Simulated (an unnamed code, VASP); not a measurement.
## HfO2: VASP beside the unnamed code

File POSCAR:

```
HfO2
1.0
    4.8382036340      0.0000000000      0.0000000000
    0.0000000000      4.8382036340      0.0000000000
    0.1932208750      0.0000000000      3.2203479163
Hf O
2 4
Direct
    0.0000000000      0.0000000000      0.0000000000
    0.5000000000      0.5000000000      0.5000000000
    0.1954018076      0.8054499939      0.4928418058
    0.3045981924      0.3054499939      0.0071581942
    0.6954018076      0.6945500061     -0.0071581942
    0.8045981924      0.1945500061      0.5071581942
```

The input INCAR.step1:

```
SYSTEM = HfO2
PREC     = Accurate       ! precision mode
ENCUT    = 520            ! plane-wave cutoff, eV
ISMEAR   = 0              ! smearing method
SIGMA    = 0.02           ! smearing width, eV
LREAL    = .False.        ! projectors in reciprocal space
LASPH    = .True.         ! aspherical terms in the spheres
NELM     = 100            ! most SCF steps
GGA      = PE             ! functional
ALGO     = Normal         ! electronic algorithm
EDIFF    = 1E-4           ! SCF threshold, eV
LWAVE    = .True.         ! write WAVECAR
LCHARG   = .False.        ! write CHGCAR
KPAR     = 4
```

File INCAR.step2:

```
SYSTEM = HfO2
PREC     = Accurate       ! precision mode
ENCUT    = 520            ! plane-wave cutoff, eV
EDIFF    = 1E-6           ! SCF threshold, eV
ISMEAR   = 0              ! smearing method
SIGMA    = 0.02           ! smearing width, eV
LREAL    = .False.        ! projectors in reciprocal space
LASPH    = .True.         ! aspherical terms in the spheres
NELM     = 100            ! most SCF steps
ALGO     = Normal         ! electronic algorithm
ISIF     = 2              ! what is computed and relaxed
LWAVE    = .False.        ! write WAVECAR
LCHARG   = .False.        ! write CHGCAR
METAGGA  = R2SCAN         ! meta-GGA
LMIXTAU  = .True.       
IBRION   = 2              ! ionic algorithm
NSW      = 60             ! ionic steps
EDIFFG   = -0.008         ! ionic threshold
ISTART   = 1            
KPAR     = 4
```

File KPOINTS:

```
regular mesh
0
Gamma
  6 6 8
  0 0 0
```

Input for the unnamed code:

```yaml
crystal:
  lattice:
    - [4.838203634, 0.0, 0.0]
    - [0.0, 4.838203634, 0.0]
    - [0.193220875, 0.0, 3.2203479163]
  atoms:
    - { symbol: Hf, position: [0.0, 0.0, 0.0] }
    - { symbol: Hf, position: [0.5, 0.5, 0.5] }
    - { symbol: O, position: [0.1954018076, 0.8054499939, 0.4928418058] }
    - { symbol: O, position: [0.3045981924, 0.3054499939, 0.0071581942] }
    - { symbol: O, position: [0.6954018076, 0.6945500061, -0.0071581942] }
    - { symbol: O, position: [0.8045981924, 0.1945500061, 0.5071581942] }
basis:
  ecutwfc: 500
kpoints:
  mp_grid: { grid: [6, 6, 8] }
hamiltonian:
  xc: r2scan
scf:
  occupations: { method: gaussian, width: 0.02 }
output:
  forces: true
  stress: true
  eigenvalues: true
  write_density: true
  write_potential: true
  elf: true
  volumetric_format: npy
relax:
  adjacent_minimum: "off"
  f_tol: 0.008
  max_steps: 40
```

Change from the starting cell: shear of c along a, cell held, atoms relaxed: +6.0 %.

Alike in both runs: task relaxation of the atoms; functional r2SCAN; k mesh 6 × 6 × 8; occupations gaussian, width 0.02 eV; no spin polarisation.

|  | VASP | unnamed code |
| --- | --- | --- |
| version | VASP 6.6.1 | unnamed code |
| potentials or method | VASP PAW PBE potentials, release 64 (Hf_pv, O) | scalar-relativistic, plane waves, PAW |
| plane-wave cutoff (eV) | 520 | 500 |
| valence electrons in the cell | 44 | 76 |

VASP gave:

| Item | Value |
| --- | --- |
| gap on the k mesh at the Fermi level, each at its own relaxed structure (eV) | 4.41 |

Question: What did the unnamed code give for the same quantities?

Answer: gap on the k mesh at the Fermi level, each at its own relaxed structure (eV): 4.45.

VASP's potentials were made for PBE, not for r2SCAN. VASP's potentials hold 44 valence electrons a cell and the unnamed code's 76, so a difference there can come from the potentials and not from the codes. The unnamed code's warnings: stress scf threshold loose.

Neither program's run includes spin-orbit coupling.

Run times:

- unnamed code: 80 s of wall time on 1 thread of an Intel Xeon 6975P-C (Granite Rapids), started by `dft run input.yaml --threads 1 --pin off --max-ram 2560MiB --backend cpu --events-out ev --progress --plain --runs-dir out`.

Each time is that of a single run on a host shared with other jobs, which can slow it. The unnamed code's time covers its whole relaxation, of 4 steps. The unnamed code was a development build. These times show the scale of the cost.
